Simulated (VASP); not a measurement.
Wanted: the native input for a VASP 6.6.1 run.

| Item | Value |
| --- | --- |
| Task | relaxation of the atoms |
| Functional | PBE |
| Potentials or basis | VASP PAW PBE potentials, release 64 (Au) |
| Cutoff | 520 eV |
| k mesh | 12 × 9 × 1 |
| Occupations | fermi-dirac, width 0.05 eV |
| Spin | no spin polarisation |
| Dipole correction | yes |
| Further INCAR settings | ALGO = Normal; EDIFF = 1e-06; IBRION = 2; EDIFFG = -0.01; NSW = 32 |

The structure of Au lies in POSCAR:

```
Au
1.0
    2.9400990585      0.0000000000      0.0000000000
    0.0000000000      4.1579279633      0.0000000000
    0.0000000000      0.0000000000     18.9401000000
Au
3
Direct
    0.0000000000      0.0000000000      0.4253723590
    0.5000000000      0.5000000000      0.5000000022
    0.0000000000      0.0000000000      0.5746276388
```

One way to write it, as run:

INCAR

```
  PREC = Accurate
  ENCUT = 520
  EDIFF = 1E-6
  ISMEAR = -1
  SIGMA = 0.05
  LREAL = F
  LASPH = T
  NELM = 60
  ALGO = Normal
  ISIF = 2
  LWAVE = F
  LCHARG = F
  LDIPOL = T
  IDIPOL = 3
  DIPOL = 0.5 0.5 0.500
  GGA = PE
  IBRION = 2
  NSW = 32
  EDIFFG = -0.01
  KPAR = 4
```

KPOINTS

```
Automatic mesh
0
Gamma
  12 9 1
```

Potentials or basis: VASP PAW PBE potentials, release 64 (Au).

Command:

```bash
$ cat potpaw_PBE.64/Au/POTCAR > POTCAR
$ mpirun -np 4 vasp_std > vasp.out
```

It gave:

| Property | Result |
| --- | --- |
| Largest force after relaxing | 0.003 eV/Å |
| Band gap on the k mesh | zero (an odd number of electrons rules out a gap without spin polarisation) |

Caveat: the relaxation stopped at its first step, so nothing moved; spin-orbit coupling is left out, which moves the levels of the heavy elements.

Wall time 70 s on 4 MPI ranks on Oxide Virtual Turin-like Processor, with other jobs on the host, peak memory 0.37 GiB a rank.
